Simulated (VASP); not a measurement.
The system is NdAl2S.

```xyz
4
Lattice="4.7236 0.0000 0.0000 0.0000 4.7236 0.0000 0.0000 0.0000 3.8338" Properties=species:S:1:pos:R:3 pbc="T T T"
Nd    0.0000    0.0000    2.5605
Al    2.3618    0.0000    2.6550
Al    0.0000    2.3618    2.6550
S     2.3618    2.3618    3.8143
```

The cell was generated, and may not be a known phase.

- Program: VASP 6.6.1
- Task: relaxation of cell and atoms
- Functional: PBE
- Potentials or basis: VASP PAW PBE potentials, release 64 (Nd_3, Al, S), 4f in core
- Cutoff: 500 eV
- k mesh: 4 × 4 × 4
- Occupations: gaussian, width 0.1 eV
- Spin: no spin polarisation

At the start: pressure 22.7 GPa; volume 21.39 Å³/atom.

**Question.** How do energy, volume and symmetry change on relaxing?

**Answer.** Over 61 steps the energy falls by 2302.4 meV/atom and the volume is 21.25 Å³/atom (-0.6 %); space group P4mm (No. 99, to 0.1 Å) before, P4/mmm (No. 123, to 0.1 Å).

Step by step:
```tsv
step	energy change (eV)	largest force (eV/Å)	pressure (GPa)	volume (Å³)
1	0.0000	0.4371	22.67	85.54
3	-3.9737	0.6674	-2.25	123.25
5	-5.2780	0.5365	1.39	97.88
7	-5.2808	0.5330	1.85	96.95
9	-5.3435	0.5834	0.57	99.62
11	-5.6047	0.9208	-3.69	108.52
13	-5.6514	0.9226	-5.10	112.36
15	-5.8740	0.9950	-5.58	111.76
17	-6.2821	0.7232	-5.82	108.67
19	-6.6099	0.2810	-4.46	102.51
21	-6.7672	0.4482	-0.14	92.64
23	-6.7856	0.3438	-0.24	92.86
25	-6.8238	0.7308	1.07	91.69
27	-6.8624	0.4473	0.40	92.73
29	-7.3955	0.7390	-0.95	97.67
31	-7.4283	0.9874	-0.88	99.19
33	-7.4741	0.8818	-0.93	100.03
35	-7.6297	0.8874	-0.58	97.70
37	-7.8114	0.9554	-0.08	94.10
39	-8.5468	0.6602	-4.07	92.11
41	-8.8011	1.3468	-3.62	89.50
43	-9.0357	1.1898	0.97	83.09
45	-9.0920	0.8996	1.16	82.93
47	-9.1677	0.2763	-0.12	84.57
49	-9.1734	0.2542	-0.09	84.47
51	-9.1849	0.1225	1.01	82.43
53	-9.1934	0.1123	-0.19	84.12
55	-9.1981	0.1057	-0.29	84.50
57	-9.2047	0.1259	0.20	84.68
59	-9.2076	0.0614	-0.43	85.58
61	-9.2097	0.0166	0.03	85.00
```

Final structure:
```
Nd Al S
1.0
     4.03368    0.00000    0.00000
     0.00000    4.03368    0.00000
     0.00000    0.00000    5.22386
Nd Al S
1 2 1
Direct
  0.00000 0.00000 0.51248
  0.50000 0.00000 0.01392
  0.00000 0.50000 0.01392
  0.50000 0.50000 0.50755
```

Caveat: the k points lie up to 0.39 Å⁻¹ apart in the final cell, too coarse for converged energies and pressures of a metal; a cell axis changed by over 15 % at a fixed basis, so the end point is rough; the run has no spin polarisation.

Run time: the PBE cell relaxation behind this (4 atoms in its input) needed 6.9 min of wall time on one MPI rank of Intel Xeon 6975P-C (Granite Rapids). The command was `mpirun -np 1 vasp_std > vasp.out`. The host was shared with other jobs.
